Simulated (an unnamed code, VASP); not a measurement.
This is a calculation of CoO for the unnamed code.

File input.yaml:

```yaml
crystal:
  lattice:
    - [1.5252806262, 0.8806211801, 2.4720348897]
    - [-1.5252806262, 0.8806211801, 2.4720348897]
    - [0.0, -1.7612423603, 2.4720348897]
  atoms:
    - { symbol: Co, position: [0.0, 0.0, 0.0], spin: 2.0 }
    - { symbol: O, position: [0.5, 0.5, 0.5] }
kpoints:
  mp_grid: { grid: [11, 11, 11] }
scf:
  occupations: { method: fermi_dirac, width: 0.05 }
hamiltonian:
  xc: pbesol
  pseudopotentials: { kind: all_electron, lapw: { basis_error: 0.0005 } }
magnetization:
  spin_polarized: true
output:
  forces: true
  stress: true
  eigenvalues: true
```

Potentials or basis: all-electron LAPW, scalar-relativistic.

Launch:

```bash
$ dft run input.yaml --threads 2 --pin off --max-ram 6144MiB --backend cpu --events-out ev --progress --plain --runs-dir out
```

Question: Translate it to VASP 6.6.1. Potentials there: VASP PAW PBE potentials, release 64 (Co, O).

Answer: As run (the cutoff follows the program's own potentials):

File INCAR:

```
SYSTEM = CoO
PREC = Accurate
ENCUT = 520
EDIFF = 1E-7
ISMEAR = -1
SIGMA = 0.05
LREAL = .False.
LASPH = .True.
NELM = 150
ALGO = Normal
ISIF = 2
LWAVE = .False.
LCHARG = .False.
ISPIN = 2
MAGMOM = 2 0
LORBIT = 11
LMAXMIX = 4
GGA = PS
NBANDS = 18
```

The input KPOINTS:

```
regular mesh
0
Gamma
  11 11 11
  0 0 0
```

POSCAR

```
CoO
1.0
    1.5252806262      0.8806211801      2.4720348897
   -1.5252806262      0.8806211801      2.4720348897
    0.0000000000     -1.7612423603      2.4720348897
Co O
1 1
Direct
    0.0000000000      0.0000000000      0.0000000000
    0.5000000000      0.5000000000      0.5000000000
```

Potentials or basis: VASP PAW PBE potentials, release 64 (Co, O).

Launch:

```sh
$ cat potpaw_PBE.64/Co/POTCAR potpaw_PBE.64/O/POTCAR > POTCAR
$ mpirun -np 1 vasp_std > vasp.out
```

Both were run:

|  | VASP | unnamed code | unnamed code less VASP |
| --- | --- | --- | --- |
| gap on the k mesh at the Fermi level (eV) | none | none | - |
| pressure (GPa) | -15.4 | -15.0 | +0.41 |
| traceless stress, the component that is largest in VASP (GPa) | -0.10 | -0.13 | -0.032 |
| net moment per atom (μB) | 1.49 | 1.49 | +0.005 |
| size of the moment on the site where the two differ most (μB) | 2.60 | 2.62 | +0.028 |

VASP's potentials were made for PBE, not for PBEsol. Site moments also hang on the region over which each program counts them. A gap of «none» marks a metal or a gap that the smearing closes. The unnamed code ran all-electron here, and VASP with PAW potentials.

Cost of the runs:

- unnamed code: 26 s of wall time on 2 threads of an Arm Neoverse V2, started by `dft run input.yaml --threads 2 --pin off --max-ram 6144MiB --backend cpu --events-out ev --progress --plain --runs-dir out`.

Each time is that of a single run on a host shared with other jobs, which can slow it. A run may also have computed things that aren't shown. The unnamed code was a development build. These times show the scale of the cost.
